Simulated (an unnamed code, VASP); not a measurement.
Two plane-wave programs on MgCd2S3

File INCAR:

```
ALGO     = Normal         # electronic algorithm
EDIFF    = 1E-6           # SCF threshold, eV
EDIFFG   = -0.04          # ionic threshold
ENCUT    = 600            # plane-wave cutoff, eV
GGA      = PE             # functional
IBRION   = 2              # ionic algorithm
ISIF     = 3              # what is computed and relaxed
ISMEAR   = 0              # smearing method
LASPH    = True           # aspherical terms in the spheres
LCHARG   = False          # write CHGCAR
LREAL    = False          # projectors in reciprocal space
LWAVE    = False          # write WAVECAR
NELM     = 60             # most SCF steps
NSW      = 90             # ionic steps
PREC     = Accurate       # precision mode
SIGMA    = 0.1            # smearing width, eV
```

KPOINTS

```
k-points
0
Gamma
  4 4 2
```

POSCAR

```
MgCd2S3
1.0
    3.7963265100      0.0000000000      0.0000000000
    0.0000000000      3.7963265100      0.0000000000
    0.0000000000      0.0000000000      8.4331967200
Mg Cd S
1 2 3
Direct
    0.5000000000      0.5000000000      0.0000000000
    0.5000000000      0.0000000000      0.7398749000
    0.0000000000      0.5000000000      0.2601251000
    0.5000000000      0.0000000000      0.3835413500
    0.0000000000      0.5000000000      0.6164586500
    0.0000000000      0.0000000000      0.0000000000
```

Input for the unnamed code:

```yaml
crystal:
  lattice:
    - [3.79632651, 0.0, 0.0]
    - [0.0, 3.79632651, 0.0]
    - [0.0, 0.0, 8.43319672]
  atoms:
    - { symbol: Mg, position: [0.5, 0.5, 0.0] }
    - { symbol: Cd, position: [0.5, 0.0, 0.7398749] }
    - { symbol: Cd, position: [0.0, 0.5, 0.2601251] }
    - { symbol: S, position: [0.5, 0.0, 0.38354135] }
    - { symbol: S, position: [0.0, 0.5, 0.61645865] }
    - { symbol: S, position: [0.0, 0.0, 0.0] }
basis:
  ecutwfc: 420
kpoints:
  mp_grid: { grid: [4, 4, 2] }
hamiltonian:
  xc: pbe
scf:
  occupations: { method: gaussian, width: 0.1 }
  lower_state_search: "off"
output:
  forces: true
  stress: true
  eigenvalues: true
relax:
  adjacent_minimum: "off"
  f_tol: 0.04
  max_steps: 70
  cell: { stress_tol: 0.4 }
```

Change from the starting cell: species swapped into the Hf2GaSb3 type (P-4m2, No. 115).

Alike in both runs: task relaxation of cell and atoms; functional PBE; k mesh 4 × 4 × 2; occupations gaussian, width 0.1 eV; no spin polarisation.

|  | VASP | unnamed code |
| --- | --- | --- |
| version | VASP 6.6.1 | unnamed code |
| potentials or method | VASP PAW PBE potentials, release 64 (Mg, Cd, S) | scalar-relativistic, plane waves, PAW |
| plane-wave cutoff (eV) | 600 | 420 |
| valence electrons in the cell | 44 | 68 |

VASP gave:

* gap on the k mesh at the Fermi level, each at its own relaxed structure (eV): 0.58
* relaxed volume (Å³/atom): 23.99
* relaxed length of the cell vector where the two differ most in proportion (Å): 10.505

What did the unnamed code give for the same quantities?

gap on the k mesh at the Fermi level, each at its own relaxed structure (eV): 0.64; relaxed volume (Å³/atom): 24.85; relaxed length of the cell vector where the two differ most in proportion (Å): 10.936.

VASP's potentials hold 44 valence electrons a cell and the unnamed code's 68, so a difference there can come from the potentials and not from the codes.

Noted on VASP's run: the volume moved by over 15 %.

Run times:

|  | unnamed code | VASP |
| --- | --- | --- |
| wall time | 146 s | not given |
| run on | 1 thread | 1 core |
| processor | Intel Xeon at 2.5 GHz (Skylake/Cascade Lake) | AMD EPYC 7R13 (Zen 3) |
| launch command | `dft run input.yaml --threads 1 --pin off --max-ram 2560MiB --backend cpu --events-out ev --progress --plain --runs-dir out` | `mpirun -np 1 vasp_std > vasp.out` |

Each time is that of a single run on a host shared with other jobs, which can slow it. The unnamed code's time covers its whole relaxation, of 14 steps. The unnamed code was a development build. These times show the scale of the cost.
